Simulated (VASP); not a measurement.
Input of a VASP 6.6.1 run:

Contents of INCAR:

```
ALGO     = Normal         # electronic algorithm
EDIFF    = 1E-8           # SCF threshold, eV
ENCUT    = 400            # plane-wave cutoff, eV
GGA_COMPAT= F            
ISIF     = 2              # what is computed and relaxed
ISMEAR   = -1             # smearing method
LASPH    = T              # aspherical terms in the spheres
LCHARG   = F              # write CHGCAR
LEFG     = T            
LREAL    = F              # projectors in reciprocal space
LWAVE    = F              # write WAVECAR
NBANDS   = 18             # bands
NELM     = 120            # most SCF steps
PREC     = Accurate       # precision mode
SIGMA    = 0.03           # smearing width, eV
```

File KPOINTS:

```
k-points
0
Gamma
  14 14 8
```

Contents of POSCAR:

```
Au
1.0
    2.9579983786      0.0000000000      0.0000000000
   -1.4789991893      2.5617017403      0.0000000000
    0.0000000000      0.0000000000      4.8800000000
Au
2
Direct
    0.3333333333      0.6666666667      0.7500000000
    0.6666666667      0.3333333333      0.2500000000
```

Potentials or basis: VASP PAW LDA potentials, release 64 (Au).

Launch:

```sh
$ cat potpaw_LDA.64/Au/POTCAR > POTCAR
$ mpirun -np 1 vasp_std > vasp.out
```

Question: Estimate the band gap on the k mesh.

Answer: Zero (bands 11 and 12 overlap by 6.03 eV).

Question: Predict the pressure.

Answer: -14.7 GPa.

Electric field gradients, principal values (V/Å²):
| atom | least | middle | greatest (by size) |
| --- | --- | --- | --- |
| 1 Au | -5.837 | -5.839 | 11.676 |
| 2 Au | -5.837 | -5.839 | 11.676 |

Caveat: the cell differs from its parent crystal (equal xx and yy strain of +2 %); the cell stands under tension; without QUAD_EFG the Cq values of the log hold for a quadrupole moment of 1 mb, not for the nuclei; spin-orbit coupling is left out, which moves the levels of the heavy elements.

Time and hardware: the VASP run behind this (2 atoms in its input) needed 46 s on one MPI rank of Intel Xeon (Emerald Rapids). The host was shared with other jobs, which can slow a run.
